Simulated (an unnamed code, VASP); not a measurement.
**Two plane-wave programs on SiGe**

```xyz
4
Lattice="3.9206 0.0000 0.0000 -1.9603 3.3953 0.0000 0.0000 0.0000 18.6764" Properties=species:S:1:pos:R:3 pbc="T T T"
Si    0.0000    2.2635    5.0882
Si   -1.9603    3.3953    9.9764
Ge    1.9603    1.1318    4.5000
Ge    0.0000    2.2635    9.3882
```

Alike in both runs: task single point; functional PBE; dispersion D3(BJ); k mesh 9 × 9 × 1; occupations gaussian, width 0.1 eV; no spin polarisation.

|  | VASP | unnamed code |
| --- | --- | --- |
| version | VASP 6.6.1 | unnamed code |
| potentials or method | VASP PAW PBE potentials, release 64 (Si, Ge_d), cutoff 410 eV | scalar-relativistic, plane waves, PAW |
| valence electrons in the cell | 36 | 36 |

VASP gave:

| Property | Result |
| --- | --- |
| gap on the k mesh at the Fermi level (eV) | 0.02 |
| least direct gap on the mesh (eV) | 0.02 |
| rms of the force components (eV/Å) | 0.063 |

Question: What did the unnamed code give for the same quantities?

Answer: gap on the k mesh at the Fermi level (eV): 0.02; least direct gap on the mesh (eV): 0.02; rms of the force components (eV/Å): 0.066.

Run times:

|  | VASP | unnamed code |
| --- | --- | --- |
| wall time | not given | 5.2 s |
| run on | 1 core | 1 thread |
| processor | Intel Xeon Platinum 8488C (Sapphire Rapids) | Arm Neoverse V1 |
| launch command | `mpirun -np 1 vasp_std > vasp.out` | `dft run input.yaml --threads 1 --pin off --max-ram 3072MiB --backend cpu --events-out ev --progress --plain --runs-dir out` |

Each time is that of a single run on a host shared with other jobs, which can slow it. A run may also have computed things that aren't shown. The unnamed code was a development build.
